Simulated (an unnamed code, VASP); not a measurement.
# Ni in VASP and in the unnamed code

The input INCAR:

```
SYSTEM = Ni
  PREC = Accurate
  ENCUT = 690
  EDIFF = 1E-6
  ISMEAR = -1
  SIGMA = 0.05
  LREAL = .False.
  LASPH = .True.
  NELM = 200
  ALGO = Normal
  ISIF = 2
  LWAVE = .False.
  LCHARG = .False.
  ISPIN = 2
  MAGMOM = 0.463
  LORBIT = 11
  LMAXMIX = 4
  NBANDS = 19
  GGA_COMPAT = .False.
```

Contents of KPOINTS:

```
Automatic mesh
0
Gamma
  23 23 23
  0 0 0
```

File POSCAR:

```
Ni
1.0
    2.1657263940      0.0000000000      0.0000000000
    0.0000000000      2.1657263940      0.0000000000
    0.0000000000      0.0000000000      2.1657263940
Ni
1
Direct
    0.0000000000      0.0000000000      0.0000000000
```

Input for the unnamed code:

```yaml
crystal:
  lattice:
    - [2.165726394, 0.0, 0.0]
    - [0.0, 2.165726394, 0.0]
    - [0.0, 0.0, 2.165726394]
  atoms:
    - { symbol: Ni, position: [0.0, 0.0, 0.0], spin: 0.463 }
hamiltonian:
  xc: lda
  pseudopotentials:
    kind: paw
    paw:
      Ni: "pseudopotentials/Ni.paw"
basis:
  ecutwfc: 420
  fft_grid_basis: typed
kpoints:
  mp_grid: { grid: [23, 23, 23], shift: [0, 0, 0] }
magnetization:
  spin_polarized: true
scf:
  occupations: { method: fermi_dirac, width: 0.05 }
output:
  stress: true
  write_density: true
  write_potential: true
  elf: true
  volumetric_format: npy
```

Alike in both runs: task single point; functional LDA; k mesh 23 × 23 × 23; occupations fermi-dirac, width 0.05 eV; collinear spin.

|  | VASP | unnamed code |
| --- | --- | --- |
| version | VASP 6.6.1 | unnamed code |
| potentials or method | VASP PAW LDA potentials, release 64 (Ni_sv_GW) | plane waves (420 eV) with PAW, scalar-relativistic |
| plane-wave cutoff (eV) | 690 | 420 |
| valence electrons in the cell | 18 | 18 |

VASP gave:

```
net moment per atom (μB)                                      : 0.30
size of the moment on the site where the two differ most (μB) : 0.30
```

Question: What did the unnamed code give for the same quantities?

Answer: net moment per atom (μB): 0.35; size of the moment on the site where the two differ most (μB): 0.35.

The unnamed code warns that its potentials were made for another functional, while VASP's fit it. LDA's correlation is that of Perdew and Zunger in VASP and of Perdew and Wang (1992) in the unnamed code. Site moments also hang on the region over which each program counts them.
